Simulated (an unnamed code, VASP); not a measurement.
# One calculation of InSe2, two programs

```
CELL_PARAMETERS angstrom
3.83262 0.00000 0.00000
0.00000 3.83262 0.00000
0.00000 0.00000 9.33914
ATOMIC_POSITIONS crystal
In 0.05525 0.50000 0.70513
In 0.55525 0.00000 0.29487
Se 0.04491 0.50000 0.36700
Se 0.54491 0.00000 0.63300
Se 0.87476 0.00000 0.00771
Se 0.37476 0.50000 0.99229
```

Change from the starting cell: mode 1 frozen in at +0.072 Å and mode 2 at -0.480 Å (largest displacements).

Alike in both runs: task single point; functional PBEsol; k mesh 10 × 10 × 4; occupations gaussian, width 0.15 eV; no spin polarisation.

|  | VASP | unnamed code |
| --- | --- | --- |
| version | VASP 6.6.1 | unnamed code |
| potentials or method | VASP PAW PBE potentials, release 64 (In_d, Se) | scalar-relativistic, plane waves, PAW |
| plane-wave cutoff (eV) | 500 | 420 |
| valence electrons in the cell | 50 | 90 |

VASP gave:

- gap on the k mesh at the Fermi level (eV): none
- pressure (GPa): 0.7
- traceless stress, the component that is largest in VASP (GPa): -1.02
- rms of the force components (eV/Å): 0.093

Task: What did the unnamed code give for the same quantities?

Result: gap on the k mesh at the Fermi level (eV): none; pressure (GPa): 0.6; traceless stress, the component that is largest in VASP (GPa): -1.04; rms of the force components (eV/Å): 0.094.

VASP's potentials were made for PBE, not for PBEsol, and the unnamed code warns of the same on its side. Atom by atom the forces differ by 0.001 eV/Å (rms over components). A gap of «none» marks a metal or a gap that the smearing closes. VASP's potentials hold 50 valence electrons a cell and the unnamed code's 90, so a difference there can come from the potentials and not from the codes.

Time and hardware:

|  | VASP | unnamed code |
| --- | --- | --- |
| wall time | not given | 24 s |
| run on | 1 core | 4 threads |
| processor | virtual AMD Turin | Arm Neoverse V2 |
| launch command | `mpirun -np 1 vasp_std > vasp.out` | `dft run input.yaml --threads 4 --pin off --max-ram 8192MiB --backend cpu --events-out ev --progress --plain --runs-dir out` |

Each run was timed once on a shared host, so it is rough. A time includes anything else that the run computed. The unnamed code was a development build.
